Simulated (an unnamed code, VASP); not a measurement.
One calculation of Mg, two programs

Contents of INCAR:

```
  PREC = Accurate
  ENCUT = 520
  EDIFF = 1E-6
  ISMEAR = -1
  SIGMA = 0.1
  LREAL = F
  LASPH = T
  NELM = 60
  ALGO = Normal
  ISIF = 2
  LWAVE = F
  LCHARG = F
  NBANDS = 9
```

Contents of KPOINTS:

```
Automatic mesh
0
Gamma
  9 9 9
```

Contents of POSCAR:

```
Mg
1.0
    0.0000000000      3.3905319275      3.3905319275
    3.3905319275      0.0000000000      3.3905319275
    3.3905319275      3.3905319275      0.0000000000
Mg
2
Direct
    0.1250000000      0.1250000000      0.1250000000
    0.8750000000      0.8750000000      0.8750000000
```

Input for the unnamed code:

```yaml
crystal:
  lattice:
    - [0.0, 3.3905319275, 3.3905319275]
    - [3.3905319275, 0.0, 3.3905319275]
    - [3.3905319275, 3.3905319275, 0.0]
  atoms:
    - { symbol: Mg, position: [0.125, 0.125, 0.125] }
    - { symbol: Mg, position: [0.875, 0.875, 0.875] }
hamiltonian:
  xc: lda
  pseudopotentials:
    kind: paw
    paw:
      Mg: "pseudopotentials/Mg.paw"
basis:
  ecutwfc: 420
  fft_grid_basis: typed
kpoints:
  mp_grid: { grid: [9, 9, 9], shift: [0, 0, 0] }
magnetization:
  spin_polarized: false
scf:
  occupations: { method: fermi_dirac, width: 0.1 }
  lower_state_search: "off"
output:
  stress: true
```

Alike in both runs: task single point; functional LDA; k mesh 9 × 9 × 9; occupations fermi-dirac, width 0.1 eV; no spin polarisation.

```csv
,VASP,unnamed code
version,VASP 6.6.1,unnamed code
potentials or method,"VASP PAW LDA potentials, release 64 (Mg), cutoff 520 eV","plane waves (420 eV) with PAW, scalar-relativistic"
valence electrons in the cell,4,20
```

VASP gave:

| Quantity | Value |
| --- | --- |
| pressure (GPa) | -0.5 |

**Question.** Which values does the unnamed code return?

**Answer.** Pressure (GPa): -0.4.

LDA's correlation is that of Perdew and Zunger in VASP and of Perdew and Wang (1992) in the unnamed code. VASP's potentials hold 4 valence electrons a cell and the unnamed code's 20, so a difference there can come from the potentials and not from the codes.

Time and hardware:

|  | unnamed code | VASP |
| --- | --- | --- |
| wall time | 0.6 s | not given |
| run on | 2 threads | 1 core |
| processor | Intel Xeon Platinum 8559C (Emerald Rapids) | Intel Xeon Platinum 8375C (Ice Lake) |
| launch command | `dft run input.yaml --threads 2 --pin off --max-ram 5120MiB --backend cpu --events-out ev --progress --plain --runs-dir out` | `mpirun -np 1 vasp_std > vasp.out` |

Each run was timed once on a host shared with other jobs, which can slow it. A run may also have computed things that aren't shown. The unnamed code was a development build. These times show the scale of the cost.
